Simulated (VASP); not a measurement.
# Re: single point with r2SCAN

Crystal: Re.

```xyz
1
Lattice="2.7862 0.0000 0.0000 -1.3931 2.4129 0.0000 1.3931 0.8043 2.2292" Properties=species:S:1:pos:R:3 pbc="T T T"
Re    0.0000    0.0000    0.0000
```

```yaml
Program: VASP 6.6.1
Task: single point
Functional: r2SCAN
Potentials_or_basis: VASP PAW PBE potentials, release 64 (Re)
Cutoff: 520 eV
k_mesh: 15 × 15 × 15
Occupations: gaussian, width 0.1 eV
Spin: no spin polarisation
Dipole_correction: no
Further_INCAR_settings: ALGO = Normal; EDIFF = 1e-06; NBANDS = 10
```

| Property | Result |
| --- | --- |
| Pressure | -5.9 GPa |
| Band gap on the k mesh | zero (an odd number of electrons rules out a gap without spin polarisation) |

Stress tensor (GPa, compression positive):
```
-8.67  0.00  0.00
 0.00 -8.67  0.00
 0.00  0.00 -0.26
```

Levels at points of the mesh, in eV from the Fermi level:
| k point | band 2 | band 3 | band 4 | band 5 | band 6 | band 7 |
| --- | --- | --- | --- | --- | --- | --- |
| (0.00, 0.00, 0.00) | -2.11 | -2.11 | -1.70 | 1.36 | 1.36 | 14.50 |

Run time: 80 s on 1 thread of Intel(R) Xeon(R) 6975P-C (Granite Rapids), with other jobs on the host, peak memory 0.18 GiB.

Caveat: the stress differs along the axes, from -9 to -0 GPa; the PAW data sets were made with another functional, which shifts forces and pressure a little; spin-orbit coupling is left out, which moves the levels of the heavy elements.
